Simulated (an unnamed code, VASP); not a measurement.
## C in VASP and in the unnamed code

File POSCAR:

```
C
1.0
   -2.5098396889      0.0000000000      0.0000000000
   -1.2549198445     -2.1735849300      0.0000000000
   -0.5019679378      0.0000000000     16.5606492275
C
16
Direct
   -0.1342933477      0.0000000000      0.6714667384
   -0.0342933477      0.0000000000      0.1714667384
   -0.1842933477      1.0000000000      0.9214667384
   -0.0842933477      1.0000000000      0.4214667384
   -0.1657066523      0.0000000000      0.8285332616
   -0.0657066523      0.0000000000      0.3285332616
   -0.0157066523      1.0000000000      0.0785332616
   -0.1157066523      1.0000000000      0.5785332616
    0.1927837123      0.3333333333      0.7027481051
    0.2927837123      0.3333333333      0.2027481051
    0.4761170456      0.6666666667      0.9527481051
    0.5761170456      0.6666666667      0.4527481051
    0.1738829544      0.3333333333      0.7972518949
    0.2738829544      0.3333333333      0.2972518949
    0.6572162877      0.6666666667      0.0472518949
    0.5572162877      0.6666666667      0.5472518949
```

INCAR.step1

```
SYSTEM = C
ALGO = Normal
EDIFF = 1E-4
ENCUT = 520
GGA = PE
ISMEAR = 0
LASPH = .TRUE.
LCHARG = .FALSE.
LREAL = Auto
LWAVE = .TRUE.
NBANDS = 46
NELM = 60
PREC = Accurate
SIGMA = 0.05
```

INCAR.step2

```
SYSTEM = C
ALGO = Normal
EDIFF = 1E-7
ENCUT = 520
ISIF = 2
ISMEAR = 0
ISTART = 1
LASPH = .TRUE.
LCHARG = .FALSE.
LMIXTAU = .TRUE.
LREAL = Auto
LWAVE = .FALSE.
METAGGA = R2SCAN
NBANDS = 46
NELM = 60
PREC = Accurate
SIGMA = 0.05
```

File KPOINTS:

```
k-points
0
G
  10 10 2
  0 0 0
```

Input for the unnamed code:

```yaml
crystal:
  lattice:
    - [-2.5098396889, 0.0, 0.0]
    - [-1.2549198445, -2.17358493, 0.0]
    - [-0.5019679378, 0.0, 16.5606492275]
  atoms:
    - { symbol: C, position: [-0.1342933477, 0.0, 0.6714667384] }
    - { symbol: C, position: [-0.0342933477, 0.0, 0.1714667384] }
    - { symbol: C, position: [-0.1842933477, 1.0, 0.9214667384] }
    - { symbol: C, position: [-0.0842933477, 1.0, 0.4214667384] }
    - { symbol: C, position: [-0.1657066523, 0.0, 0.8285332616] }
    - { symbol: C, position: [-0.0657066523, 0.0, 0.3285332616] }
    - { symbol: C, position: [-0.0157066523, 1.0, 0.0785332616] }
    - { symbol: C, position: [-0.1157066523, 1.0, 0.5785332616] }
    - { symbol: C, position: [0.1927837123, 0.3333333333, 0.7027481051] }
    - { symbol: C, position: [0.2927837123, 0.3333333333, 0.2027481051] }
    - { symbol: C, position: [0.4761170456, 0.6666666667, 0.9527481051] }
    - { symbol: C, position: [0.5761170456, 0.6666666667, 0.4527481051] }
    - { symbol: C, position: [0.1738829544, 0.3333333333, 0.7972518949] }
    - { symbol: C, position: [0.2738829544, 0.3333333333, 0.2972518949] }
    - { symbol: C, position: [0.6572162877, 0.6666666667, 0.0472518949] }
    - { symbol: C, position: [0.5572162877, 0.6666666667, 0.5472518949] }
basis:
  ecutwfc: 500
kpoints:
  mp_grid: { grid: [10, 10, 2] }
hamiltonian:
  xc: r2scan
scf:
  occupations: { method: gaussian, width: 0.05 }
output:
  forces: true
  stress: true
  eigenvalues: true
```

Alike in both runs: task single point; functional r2SCAN; k mesh 10 × 10 × 2; occupations gaussian, width 0.05 eV; no spin polarisation.

```csv
,VASP,unnamed code
version,VASP 6.6.1,unnamed code
potentials or method,"VASP PAW PBE potentials, release 64 (C)","scalar-relativistic, plane waves, PAW"
plane-wave cutoff (eV),520,500
valence electrons in the cell,64,64
```

VASP gave:

- gap on the k mesh at the Fermi level (eV): 4.22
- least direct gap on the mesh (eV): 5.31
- pressure (GPa): 1.2
- traceless stress, the component that is largest in VASP (GPa): 13.88
- rms of the force components (eV/Å): 0.716

What did the unnamed code give for the same quantities?

gap on the k mesh at the Fermi level (eV): 4.24; least direct gap on the mesh (eV): 5.35; pressure (GPa): 0.1; traceless stress, the component that is largest in VASP (GPa): 13.90; rms of the force components (eV/Å): 0.720.

VASP's potentials were made for PBE, not for r2SCAN. Atom by atom the forces differ by 0.008 eV/Å (rms over components).

Run times:

- unnamed code: 18 s of wall time on 2 threads of a virtual AMD Turin (Zen 5), started by `dft run input.yaml --threads 2 --pin off --max-ram 5120MiB --backend cpu --events-out ev --progress --plain --runs-dir out`.

Each time is that of a single run on a shared host, so it is rough. A time includes anything else that the run computed. The unnamed code was a development build. These times show the scale of the cost.
